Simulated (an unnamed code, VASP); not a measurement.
# NaP3 in VASP and in the unnamed code

```
CELL_PARAMETERS angstrom
0.02718 -0.02807 5.83957
6.02815 0.08036 0.02970
-2.94666 5.07200 -0.03817
ATOMIC_POSITIONS crystal
Na 0.50013 0.67138 0.33670
Na 0.49986 0.32906 0.66340
P 0.09638 0.65798 0.65654
P 0.09661 0.34224 0.99858
P 0.09631 0.99986 0.34012
P 0.90352 0.00005 0.65986
P 0.90337 0.65761 0.00133
P 0.90382 0.34182 0.34347
```

Change from the starting cell: cell x1, atoms moved at random (sigma 0.05 Å) and cell strained at random (1.5 %), then relaxed without symmetry.

Alike in both runs: functional PBE; k mesh 4 × 6 × 6; occupations gaussian, width 0.2 eV; no spin polarisation.

The unnamed code relaxed the structure, and its values are those at the end. VASP's run is a single point on that final structure, the one shown.

|  | VASP | unnamed code |
| --- | --- | --- |
| version | VASP 6.6.1 | unnamed code |
| potentials or method | VASP PAW PBE potentials, release 64 (Na_pv, P) | scalar-relativistic, plane waves, PAW |
| plane-wave cutoff (eV) | 520 | 420 |
| valence electrons in the cell | 44 | 48 |

|  | VASP | unnamed code | unnamed code less VASP |
| --- | --- | --- | --- |
| gap on the k mesh at the Fermi level (eV) | none | none | - |
| pressure (GPa) | -0.1 | 0.0 | +0.17 |
| rms of the force components (eV/Å) | 0.023 | 0.009 | -0.0143 |

A gap of «none» marks a metal or a gap that the smearing closes. The functional is the same, so the differences come from potentials, cutoffs and numerics. VASP's potentials hold 44 valence electrons a cell and the unnamed code's 48, so a difference there can come from the potentials and not from the codes.

How long it took:

- unnamed code: 195 s of wall time on 1 thread of an Arm Neoverse V2, started by `dft run input.yaml --threads 1 --pin off --max-ram 2560MiB --backend cpu --events-out ev --progress --plain --runs-dir out`.

Each run was timed once on a shared host, so it is rough. The unnamed code's time covers its whole relaxation, of 6 steps. The unnamed code was a development build.
